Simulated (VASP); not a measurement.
# ScTiTe3 in VASP: further runs

Runs on ScTiTe3. Level: PBE. Tasks: single point.

All numbers are computed with VASP 6.6.1; they aren't measurements. Logs are shortened: lines on timing, memory, paths and dates and some standing lists are left out, and cuts for length are marked.

**1. The cell of the first run**

The typed cell holds 5 atoms: a = 5.442 Å, b = 5.442 Å, c = 5.444 Å, α = 90.00°, β = 90.00°, γ = 90.00°.

The cell was generated, and may not be a known phase.

**2. Single point, PBE**

File INCAR:

```
PREC = Accurate
ENCUT = 500
EDIFF = 1E-6
ISMEAR = 0
SIGMA = 0.2
LREAL = F
LASPH = T
NELM = 120
ALGO = Normal
ISIF = 2
LWAVE = F
LCHARG = F
GGA = PE
NBANDS = 28
GGA_COMPAT = F
```

File KPOINTS:

```
Automatic mesh
0
Gamma
  4 4 3
```

File POSCAR:

```
ScTiTe3
1.0
    5.4421238677      0.0000000000      0.0000000000
    0.0000000000      5.4421238677      0.0000000000
    0.0000000000      0.0000000000      5.4435993075
Sc Ti Te
1 1 3
Direct
    0.0000000000      0.0000000000      0.0000000000
    0.5000000000      0.5000000000      0.5000000000
    0.0000000000      0.0000000000      0.5000000000
    0.5000000000      0.0000000000      0.0000000000
    0.0000000000      0.5000000000      0.0000000000
```

Potentials or basis: VASP PAW PBE potentials, release 64 (Sc_sv, Ti_sv, Te).

Run with:

```bash
$ cat potpaw_PBE.64/Sc_sv/POTCAR potpaw_PBE.64/Ti_sv/POTCAR potpaw_PBE.64/Te/POTCAR > POTCAR
$ mpirun -np 1 vasp_std > vasp.out
```

OUTCAR:

```text
PREC = Accurate
   ENCUT = 500
   EDIFF = 1E-6
   ISMEAR = 0
   LREAL = F
   LASPH = T
   NELM = 120
   ISIF = 2
   GGA = PE

 ion  position               nearest neighbor table
   1  0.000  0.000  0.000-   4 2.72   5 2.72   5 2.72   4 2.72   3 2.72   3 2.72
   2  0.500  0.500  0.500-
   3  0.000  0.000  0.500-   1 2.72   1 2.72
   4  0.500  0.000  0.000-   1 2.72   1 2.72
   5  0.000  0.500  0.000-   1 2.72   1 2.72

  LATTYP: Found a simple tetragonal cell.
 ALAT       =     5.4421238677
 C/A-ratio  =     1.0002711147

  Lattice vectors:

 A1 = (   5.4421238677,   0.0000000000,   0.0000000000)
 A2 = (   0.0000000000,   5.4421238677,   0.0000000000)
 A3 = (   0.0000000000,   0.0000000000,   5.4435993075)

Analysis of symmetry for initial positions (statically):
=====================================================================
 Subroutine PRICEL returns:
 Original cell was already a primitive cell.

 Routine SETGRP: Setting up the symmetry group for a
 simple tetragonal supercell.

 Subroutine GETGRP returns: Found 16 space group operations
 (whereof 16 operations were pure point group operations)
 out of a pool of 16 trial point group operations.

The static configuration has the point symmetry D_4h.

Analysis of symmetry for dynamics (positions and initial velocities):
=====================================================================
 Subroutine PRICEL returns:
 Original cell was already a primitive cell.

 Routine SETGRP: Setting up the symmetry group for a
 simple tetragonal supercell.

 Subroutine GETGRP returns: Found 16 space group operations
 (whereof 16 operations were pure point group operations)
 out of a pool of 16 trial point group operations.

The dynamic configuration has the point symmetry D_4h.

 Subroutine INISYM returns: Found 16 space group operations
 (whereof 16 operations are pure point group operations),
 and found     1 'primitive' translations

----------------------------------------------------------------------------------------

[... 78 lines left out ...]
   ICHARG =      2    charge: 1-file 2-atom 10-const
   ISPIN  =      1    spin polarized calculation?
   LNONCOLLINEAR =      F non collinear calculations
   LSORBIT =      F    spin-orbit coupling
   LASPH  =      T    aspherical Exc in radial PAW
   ENCUT  =  500.0 eV  36.75 Ry    6.06 a.u.   9.92  9.92  9.92*2*pi/ulx,y,z
   NELM   =    120;   NELMIN=  2; NELMDL= -5     # of ELM steps
   EDIFF  = 0.1E-05   stopping-criterion for ELM
   LREAL  =      F    real-space projection
   EDIFFG = 0.1E-04   stopping-criterion for IOM
   NSW    =      0    number of steps for IOM
   IBRION =     -1    ionic relax: 0-MD 1-quasi-New 2-CG
   NFREE  =      0    steps in history (QN), initial steepest desc. (CG)
   ISIF   =      2    stress and relaxation
   ISYM   =      2    0-nonsym 1-usesym 2-fastsym
   POTIM  = 0.5000    time-step for ionic-motion
   TEBEG  =    0.0;   TEEND  =   0.0 temperature during run
   PSTRESS=    0.0 pullay stress
   NELECT =      41.0000    total number of electrons
   NUPDOWN=      -1.0000    fix difference up-down
   EMIN   =  10.00;   EMAX   =-10.00  energy-range for DOS
   EFERMI =   0.00;   METHOD = LEGACY
   ISMEAR =     0;   SIGMA  =   0.20  broadening in eV -4-tet -1-fermi 0-gaus
   EFERMI_NEDOS =   21; number of points for ismear=-14 and -15
   IALGO  =     38    algorithm
   IMIX   =      4    mixing-type and parameters
     AMIX     =   0.40;   BMIX     =  1.00
     AMIX_MAG =   1.60;   BMIX_MAG =  1.00
  volume/ion in A,a.u.               =      32.24       217.60
  Fermi-wavevector in a.u.,A,eV,Ry     =   1.037198  1.960021 14.636879  1.075780
  Thomas-Fermi vector in A             =   2.171625
   LORBIT       =      0    0 simple, 1 ext, 2 COOP (PROOUT), +10 PAW based schemes
   GGA     = PE    functional components
   LHFCALC =     F    Hartree Fock is set to
   AEXX    =    0.0000 exact exchange contribution
   IVDW    =     0    specifies the selected vdW correction
   LEPSILON=     F    determine dielectric tensor
   LRPA    =     F    only Hartree local field effects (RPA)
 non-spin polarized calculation
 Gauss-broadening in eV      SIGMA  =   0.20
  energy-cutoff  :      500.00
  volume of cell :      161.22
 maximum number of plane-waves:      4116
 NGX is ok and might be reduce to    40
   NGX = 19   NGY = 19   NGZ = 19

 number of electron      41.0000008 magnetization

 Free energy of the ion-electron system (eV)
  ---------------------------------------------------
  ext. energy  EPLUGINS =         0.00000000
  ---------------------------------------------------
  free energy    TOTEN  =       -22.69913279 eV

  energy without entropy =      -22.49784440  energy(sigma->0) =      -22.59848859

 E-fermi :   4.8309     XC(G=0):  -8.9960

 val. band max:        4.8186588864   @ k =   0.0000   0.0000   0.3333
 cond. band min:       4.8364984561   @ k =   0.2500   0.0000   0.0000
 fundamental gap:      0.0178395697
 Fermi energy:         4.8308653300

 k-point     1 :       0.0000    0.0000    0.0000
  band No.  band energies     occupation
      1     -53.3097      2.00000
      2     -44.6236      2.00000
      3     -29.5859      2.00000
      4     -29.5859      2.00000
      5     -29.5558      2.00000
      6     -23.3349      2.00000
[... 361 lines left out ...]
     27       7.1418      0.00000
     28       7.1438      0.00000

------------------------ aborting loop because EDIFF is reached ----------------------------------------

  FORCE on cell =-STRESS in cart. coord.  units (eV):
  Direction    XX          YY          ZZ          XY          YZ          ZX
  --------------------------------------------------------------------------------------
  -------------------------------------------------------------------------------------
  Total        0.8405151      0.8405151      0.5820121      0.0000000      0.0000000     -0.0000000
  in kB        8.3528193      8.3528193      5.7838845      0.0000000      0.0000000     -0.0000000
  external PRESSURE =       7.4965077 kB  Pullay stress =       0.0000000 kB

 VOLUME and BASIS-vectors are now :
 -----------------------------------------------------------------------------
  energy-cutoff  :      500.00
  volume of cell :      161.22
      direct lattice vectors                 reciprocal lattice vectors
     5.442123868  0.000000000  0.000000000     0.183751790  0.000000000  0.000000000
     0.000000000  5.442123868  0.000000000     0.000000000  0.183751790  0.000000000
     0.000000000  0.000000000  5.443599308     0.000000000  0.000000000  0.183701985

 POSITION                                       TOTAL-FORCE (eV/Angst)
 -----------------------------------------------------------------------------------
      0.00000      0.00000      0.00000         0.000000      0.000000      0.000000
      2.72106      2.72106      2.72180         0.000000      0.000000      0.000000
      0.00000      0.00000      2.72180         0.000000      0.000000      0.000000
      2.72106      0.00000      0.00000         0.000000      0.000000      0.000000
      0.00000      2.72106      0.00000         0.000000      0.000000      0.000000
 -----------------------------------------------------------------------------------
    total drift:                               -0.000000      0.000000     -0.000000

  FREE ENERGIE OF THE ION-ELECTRON SYSTEM (eV)
  ---------------------------------------------------
  free  energy   TOTEN  =       -22.6991327881 eV

  energy  without entropy=      -22.4978444000  energy(sigma->0) =      -22.59848859
```

OSZICAR:

```text
N       E                     dE             d eps       ncg     rms          rms(c)
DAV:   1     0.384070370447E+03    0.38407E+03   -0.16722E+04   704   0.128E+03
DAV:   2     0.240858876772E+02   -0.35998E+03   -0.35257E+03   672   0.404E+02
DAV:   3    -0.256213886021E+02   -0.49707E+02   -0.47719E+02  1140   0.122E+02
DAV:   4    -0.296977474843E+02   -0.40764E+01   -0.39577E+01  1040   0.298E+01
[... 10 lines left out ...]
DAV:  15    -0.226992537614E+02   -0.17675E-03   -0.60390E-04   992   0.109E-01    0.117E-01
DAV:  16    -0.226991313865E+02    0.12237E-03   -0.33231E-04  1012   0.517E-02    0.395E-02
DAV:  17    -0.226991404874E+02   -0.91009E-05   -0.13907E-05   848   0.209E-02    0.312E-02
DAV:  18    -0.226991327519E+02    0.77356E-05   -0.58512E-05   956   0.207E-02    0.751E-03
DAV:  19    -0.226991327881E+02   -0.36209E-07   -0.36743E-06   560   0.785E-03
   1 F= -.22699133E+02 E0= -.22598489E+02  d E =-.201288E+00
```

stdout:

```text
POSCAR found type information on POSCAR ScTiTe
 POSCAR found :  3 types and       5 ions
 scaLAPACK will be used
 LDA part: xc-table for (Slater+PW92), standard interpolation
 POSCAR, INCAR and KPOINTS ok, starting setup
 FFT: planning ... GRIDC
 FFT: planning ... GRID_SOFT
 FFT: planning ... GRID
 WAVECAR not read
 entering main loop
```

Run time: 2.5 min. Hardware: 1 thread of Intel Xeon 8481C, shared host; peak memory 0.26 GiB.

Results:

```yaml
Free_energy: -22.6991 eV
Pressure: 0.7 GPa
Band_gap_on_the_k_mesh: zero (an odd number of electrons rules out a gap without spin polarisation)
```

Levels at points of the mesh, in eV from the Fermi level:
```tsv
k point	band 17	band 18	band 19	band 20	band 21	band 22	band 23	band 24
(0.00, 0.00, 0.00)	-0.93	-0.18	-0.10	-0.10	-0.08	-0.08	-0.08	-0.05
(0.50, 0.00, 0.00)	-2.34	-1.87	-0.56	-0.55	0.04	0.11	0.66	0.74
(0.50, 0.50, 0.00)	-2.27	-2.01	-2.01	-0.16	0.07	0.15	0.49	0.49
```

Caveat: the k points lie up to 0.38 Å⁻¹ apart, too coarse for converged energies and pressures of a metal; spin-orbit coupling is left out, which moves the levels of the heavy elements; an odd number of electrons without spin polarisation forces a metal; a magnetic or distorted state may lie lower.

[end of part 1 of 2]

The gap in the log of VASP goes by the Fermi energy; the results here count the filled bands.